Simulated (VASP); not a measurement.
A run of VASP 6.6.1:

Contents of INCAR:

```
  PREC = Accurate
  ENCUT = 520
  EDIFF = 1E-6
  ISMEAR = -1
  SIGMA = 0.08
  LREAL = F
  LASPH = T
  NELM = 60
  ALGO = Normal
  ISIF = 2
  LWAVE = F
  LCHARG = T
  GGA = PE
  LELF = T
  LVHAR = T
  NBANDS = 14
```

KPOINTS

```
regular mesh
0
Gamma
  13 13 13
```

The input POSCAR:

```
Bi
1.0
   -2.0191776696      2.0191776696      2.0191776696
    2.0191776696     -2.0191776696      2.0191776696
    2.0191776696      2.0191776696     -2.0191776696
Bi
1
Direct
    0.0000000000      0.0000000000      0.0000000000
```

Potentials or basis: VASP PAW PBE potentials, release 64 (Bi_d).

Command:

```bash
$ cat potpaw_PBE.64/Bi_d/POTCAR > POTCAR
$ mpirun -np 1 vasp_std > vasp.out
```

Hardware: 1 thread of Intel(R) Xeon(R) 6975P-C (Granite Rapids), on a shared host.

**Question.** Estimate the wall time of this run.

**Answer.** Wall time 13 s on 1 thread of Intel(R) Xeon(R) 6975P-C (Granite Rapids), on a shared host, peak memory 0.17 GiB. Counts: scf iterations 10, k points 84.
